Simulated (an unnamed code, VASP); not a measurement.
# VAsF: VASP beside the unnamed code

```xyz
6
Lattice="3.3284 0.0000 0.0000 0.0000 3.3284 0.0000 0.0000 0.0000 7.5318" Properties=species:S:1:pos:R:3 pbc="T T T"
As    0.8321    0.8321    4.6072
As    2.4963    2.4963    2.9246
F     2.4963    0.8321    0.0000
F     0.8321    2.4963    0.0000
V     0.8321    0.8321    1.9266
V     2.4963    2.4963    5.6052
```

Alike in both runs: task single point; functional PBE; k mesh 5 × 5 × 3; no spin polarisation; Hubbard terms V d U = 4.0 eV.

|  | VASP | unnamed code |
| --- | --- | --- |
| version | VASP 6.6.1 | unnamed code |
| potentials or method | VASP PAW PBE potentials, release 64 (As_d, F, V_sv) | PAW plane waves |
| plane-wave cutoff (eV) | 700 | 420 |
| occupations | fermi-dirac, width 0.1 eV | fermi-dirac |
| valence electrons in the cell | 70 | 70 |

|  | VASP | unnamed code | unnamed code less VASP |
| --- | --- | --- | --- |
| gap on the k mesh at the Fermi level (eV) | none | none | - |
| pressure (GPa) | -2.2 | 0.0 | +2.14 |
| traceless stress, the component that is largest in VASP (GPa) | -22.57 | -23.77 | -1.207 |
| rms of the force components (eV/Å) | 1.266 | 1.388 | +0.1221 |

The programs project onto different local orbitals, so the same U acts differently, and such runs can settle in different states. Atom by atom the forces differ by 0.122 eV/Å (rms over components). A gap of «none» marks a metal or a gap that the smearing closes. The unnamed code's warnings: filled band counts differ across k points.

The k mesh is coarse, so the values compare programs but aren't converged.

Cost of the runs:

|  | VASP | unnamed code |
| --- | --- | --- |
| wall time | not given | 6.7 s |
| run on | 1 core | 1 thread |
| processor | Intel Xeon Platinum 8259CL (Skylake/Cascade Lake) | Arm Neoverse V2 |
| launch command | `mpirun -np 1 vasp_std > vasp.out` | `dft run input.yaml --threads 1 --pin off --max-ram 2560MiB --backend cpu --events-out ev --progress --plain --runs-dir out` |

Each time is that of a single run on a host shared with other jobs, which can slow it. A run may also have computed things that aren't shown. The unnamed code was a development build.
